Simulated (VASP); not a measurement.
# TiAl (P1) in VASP: single point with PBEsol

Aim: the single point of TiAl with PBEsol.

All numbers are computed with VASP 6.6.1; they aren't measurements. Logs are shortened: lines on timing, memory, paths and dates and some standing lists are left out, and cuts for length are marked.

**1. The cell of the first run**

The typed cell holds 2 atoms: a = 3.252 Å, b = 3.031 Å, c = 3.192 Å, α = 92.15°, β = 86.69°, γ = 93.06°.

**2. Single point, PBEsol**

File INCAR:

```
SYSTEM = TiAl
  PREC = Accurate
  ENCUT = 500
  EDIFF = 1E-6
  ISMEAR = 0
  SIGMA = 0.15
  LREAL = .False.
  LASPH = .True.
  NELM = 120
  ALGO = Normal
  ISIF = 2
  LWAVE = .False.
  LCHARG = .False.
  GGA = PS
  NBANDS = 14
  GGA_COMPAT = .False.
```

File KPOINTS:

```
Automatic mesh
0
Gamma
  10 10 10
  0 0 0
```

File POSCAR:

```
TiAl
1.0
    3.2494422107     -0.0830885601      0.0922319510
   -0.0830885601      3.0297267950     -0.0570382968
    0.0922319510     -0.0570382968      3.1902532265
Ti Al
1 1
Direct
    0.0028930089     -0.0017327140      0.0012119823
    0.4971069911      0.5017327140      0.4987880177
```

Potentials or basis: VASP PAW PBE potentials, release 64 (Ti_sv, Al).

The run is started by

```sh
$ cat potpaw_PBE.64/Ti_sv/POTCAR potpaw_PBE.64/Al/POTCAR > POTCAR
$ mpirun -np 1 vasp_std > vasp.out
```

OUTCAR:

```text
SYSTEM = TiAl
   PREC = Accurate
   ENCUT = 500
   EDIFF = 1E-6
   ISMEAR = 0
   LREAL = .False.
   LASPH = .True.
   NELM = 120
   ISIF = 2
   GGA = PS

 ion  position               nearest neighbor table
   1  0.003  0.998  0.001-   2 2.67   2 2.67   2 2.68   2 2.70   2 2.71   2 2.72   2 2.85   2 2.89

   2  0.497  0.502  0.499-   1 2.67   1 2.67   1 2.68   1 2.70   1 2.71   1 2.72   1 2.85   1 2.89

  LATTYP: Found a triclinic cell.
 ALAT       =     3.1920958240
 B/A-ratio  =     1.3530380912
 C/A-ratio  =     1.0187076985
 COS(alpha) =     0.0051049298
 COS(beta)  =     0.0576762319
 COS(gamma) =     0.7127884458

  Lattice vectors:

 A1 = (  -0.0922319510,   0.0570382968,  -3.1902532265)
 A2 = (  -0.0091433909,  -2.9726884982,  -3.1332149297)
 A3 = (  -3.2494422107,   0.0830885601,  -0.0922319510)

Analysis of symmetry for initial positions (statically):
=====================================================================
 Subroutine PRICEL returns:
 Original cell was already a primitive cell.

 Routine SETGRP: Setting up the symmetry group for a
 triclinic supercell.

 Subroutine GETGRP returns: Found  1 space group operations
 (whereof  1 operations were pure point group operations)
 out of a pool of  2 trial point group operations.

The static configuration has the point symmetry C_1 .

Analysis of symmetry for dynamics (positions and initial velocities):
=====================================================================
 Subroutine PRICEL returns:
 Original cell was already a primitive cell.

 Routine SETGRP: Setting up the symmetry group for a
 triclinic supercell.

 Subroutine GETGRP returns: Found  1 space group operations
 (whereof  1 operations were pure point group operations)
 out of a pool of  2 trial point group operations.

The dynamic configuration has the point symmetry C_1 .

 Subroutine INISYM returns: Found  1 space group operations
 (whereof  1 operations are pure point group operations),
 and found     1 'primitive' translations

----------------------------------------------------------------------------------------

                                     Primitive cell

  volume of cell :      31.3503

  direct lattice vectors                    reciprocal lattice vectors
     3.249442211 -0.083088560  0.092231951     0.308205742  0.008287410 -0.008762225
    -0.083088560  3.029726795 -0.057038297     0.008287410  0.330396740  0.005667545
     0.092231951 -0.057038297  3.190253226    -0.008762225  0.005667545  0.313809392

  length of vectors
     3.251812590  3.031402568  3.192095824     0.308441626  0.330549252  0.313982853

  position of ions in fractional coordinates (direct lattice)
[... 93 lines left out ...]
   EFERMI =   0.00;   METHOD = LEGACY
   ISMEAR =     0;   SIGMA  =   0.15  broadening in eV -4-tet -1-fermi 0-gaus
   EFERMI_NEDOS =   21; number of points for ismear=-14 and -15
   IALGO  =     38    algorithm
   IMIX   =      4    mixing-type and parameters
     AMIX     =   0.40;   BMIX     =  1.00
     AMIX_MAG =   1.60;   BMIX_MAG =  1.00
  volume/ion in A,a.u.               =      15.68       105.78
  Fermi-wavevector in a.u.,A,eV,Ry     =   1.280436  2.419674 22.306989  1.639517
  Thomas-Fermi vector in A             =   2.412864
   LORBIT       =      0    0 simple, 1 ext, 2 COOP (PROOUT), +10 PAW based schemes
   GGA     = PS    functional components
   LHFCALC =     F    Hartree Fock is set to
   AEXX    =    0.0000 exact exchange contribution
   IVDW    =     0    specifies the selected vdW correction
   LEPSILON=     F    determine dielectric tensor
   LRPA    =     F    only Hartree local field effects (RPA)
 non-spin polarized calculation
 Gauss-broadening in eV      SIGMA  =   0.15
  energy-cutoff  :      500.00
  volume of cell :       31.35
 maximum number of plane-waves:       816
   NGX = 11   NGY = 11   NGZ = 11

 number of electron      15.0000000 magnetization

 Free energy of the ion-electron system (eV)
  ---------------------------------------------------
  ext. energy  EPLUGINS =         0.00000000
  ---------------------------------------------------
  free energy    TOTEN  =       -12.94231734 eV

  energy without entropy =      -12.91614548  energy(sigma->0) =      -12.92923141

 E-fermi :   8.8497     XC(G=0): -11.2929

 val. band max:        8.8494408785   @ k =   0.1000   0.4000   0.3000
 cond. band min:       8.8502382162   @ k =  -0.2000  -0.4000   0.2000
 fundamental gap:      0.0007973378
 Fermi energy:         8.8497002511

 k-point     1 :       0.0000    0.0000    0.0000
  band No.  band energies     occupation
      1     -47.6986      2.00000
      2     -24.0608      2.00000
      3     -24.0129      2.00000
      4     -23.9157      2.00000
      5      -0.4274      2.00000
      6       7.3601      2.00000
      7       7.5072      2.00000
      8      10.4694      0.00000
      9      10.7396      0.00000
     10      11.0058      0.00000
     11      12.7054      0.00000
     12      13.2083      0.00000
     13      14.6829      0.00000
     14      17.8133      0.00000
[... 377 lines left out ...]
      1     -47.6819      2.00000
      2     -24.1329      2.00000
      3     -24.0258      2.00000
      4     -23.9804      2.00000
      5       1.4195      2.00000
      6       6.3029      2.00000
      7       7.9172      2.00000
      8       8.9081      0.58206
      9       9.6189      0.00000
     10      10.3071      0.00000
     11      11.7802      0.00000
     12      14.5506      0.00000
     13      16.0872      0.00000
     14      17.1465      0.00000

 [... further k-points ...]

------------------------ aborting loop because EDIFF is reached ----------------------------------------

  FORCE on cell =-STRESS in cart. coord.  units (eV):
  Direction    XX          YY          ZZ          XY          YZ          ZX
  --------------------------------------------------------------------------------------
  -------------------------------------------------------------------------------------
  Total        0.4257043      0.1457306      0.1521921      0.6069832      0.2230377     -0.8740804
  in kB       21.7558927      7.4476572      7.7778769     31.0202667     11.3984876    -44.6704432
  external PRESSURE =      12.3271423 kB  Pullay stress =       0.0000000 kB

 VOLUME and BASIS-vectors are now :
 -----------------------------------------------------------------------------
  energy-cutoff  :      500.00
  volume of cell :       31.35
      direct lattice vectors                 reciprocal lattice vectors
     3.249442211 -0.083088560  0.092231951     0.308205742  0.008287410 -0.008762225
    -0.083088560  3.029726795 -0.057038297     0.008287410  0.330396740  0.005667545
     0.092231951 -0.057038297  3.190253226    -0.008762225  0.005667545  0.313809392

 POSITION                                       TOTAL-FORCE (eV/Angst)
 -----------------------------------------------------------------------------------
     -0.07343      3.02417     -0.05281        -0.114347      0.049763     -0.028248
      1.61964      1.45036      1.60849         0.114347     -0.049763      0.028248
 -----------------------------------------------------------------------------------
    total drift:                               -0.000132      0.000026      0.000007

  FREE ENERGIE OF THE ION-ELECTRON SYSTEM (eV)
  ---------------------------------------------------
  free  energy   TOTEN  =       -12.9423173447 eV

  energy  without entropy=      -12.9161454802  energy(sigma->0) =      -12.92923141
```

stdout:

```text
POSCAR found type information on POSCAR TiAl
 POSCAR found :  2 types and       2 ions
 scaLAPACK will be used
 -----------------------------------------------------------------------------
|                                                                             |
|                                                                             |
|     You enforced a specific xc type in the INCAR file but a different       |
|     I HOPE YOU KNOW WHAT YOU ARE DOING!                                     |
|                                                                             |
 -----------------------------------------------------------------------------

 LDA part: xc-table for (Slater+PW92), standard interpolation
 POSCAR, INCAR and KPOINTS ok, starting setup
 FFT: planning ... GRIDC
 FFT: planning ... GRID_SOFT
 FFT: planning ... GRID
 WAVECAR not read
 entering main loop
```

Wall time 97 s (1 thread of Intel Xeon 8481C, shared host); peak memory 0.32 GiB.

What came out:

```yaml
Free_energy: -12.9423 eV
Pressure: 1.2 GPa
Largest_force: 0.128 eV/Å
Band_gap_on_the_k_mesh: zero (an odd number of electrons rules out a gap without spin polarisation)
```

Forces in eV/Å, atoms in the order of the input:
```
Ti  -0.114  0.050 -0.028
Al   0.114 -0.050  0.028
```

Levels at points of the mesh, in eV from the Fermi level:
```
           k point  band 5  band 6  band 7  band 8  band 9  band 10
(0.00, 0.00, 0.00)   -9.28   -1.49   -1.34    1.62    1.89     2.16
(0.50, 0.00, 0.00)   -6.22   -5.23   -0.65    0.09    0.71     2.22
(0.00, 0.50, 0.00)   -5.53   -5.07   -0.53   -0.08    0.24     1.95
(0.50, 0.50, 0.00)   -4.91   -2.29   -1.53   -1.40    0.61     0.76
(0.00, 0.00, 0.50)   -6.05   -5.19   -0.63   -0.10    0.72     2.15
(0.50, 0.00, 0.50)   -5.26   -2.51   -1.86   -1.52    1.07     1.14
(0.00, 0.50, 0.50)   -4.79   -2.09   -1.56   -1.37    0.49     0.60
(0.50, 0.50, 0.50)   -3.27   -2.99   -2.96    0.68    2.68     2.80
```

Caveat: the PAW data sets were made with another functional, which shifts forces and pressure a little.
